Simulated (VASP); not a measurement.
Ge, 8 atoms in the cell. Symmetry: Pm-3n, No. 223, cubic system. The conventional cell has a = 5.700 Å, b = 5.700 Å, c = 5.700 Å, α = 90.00°, β = 90.00°, γ = 90.00°. Ge (site symmetry m-3) has 12 Ge at 3.19 Å within 4.2 Å. Ge (site symmetry -4m2) has 14 Ge at 2.85 to 3.49 Å within 3.8 Å. 

```yaml
Program: VASP 6.6.1
Task: single point
Functional: PBE
Potentials_or_basis: VASP PAW PBE potentials, release 64 (Ge_d)
Cutoff: 520 eV
k_mesh: 4 × 4 × 4
Occupations: gaussian, width 0.1 eV
Spin: no spin polarisation
Dipole_correction: no
Further_INCAR_settings: ALGO = Fast; EDIFF = 1e-06; NBANDS = 66
```

Potentials or basis: VASP PAW PBE potentials, release 64 (Ge_d).

Launch:

```bash
$ cat potpaw_PBE.64/Ge_d/POTCAR > POTCAR
$ mpirun -np 1 vasp_std > vasp.out
```

Hardware: 1 thread of Oxide Virtual Turin-like Processor (shared host).

**Question.** How long does it take, and how much memory?

**Answer.** Wall time 3.2 min on 1 thread of Oxide Virtual Turin-like Processor, with other jobs on the host, peak memory 0.26 GiB. Counts: scf iterations 15, k points 10.
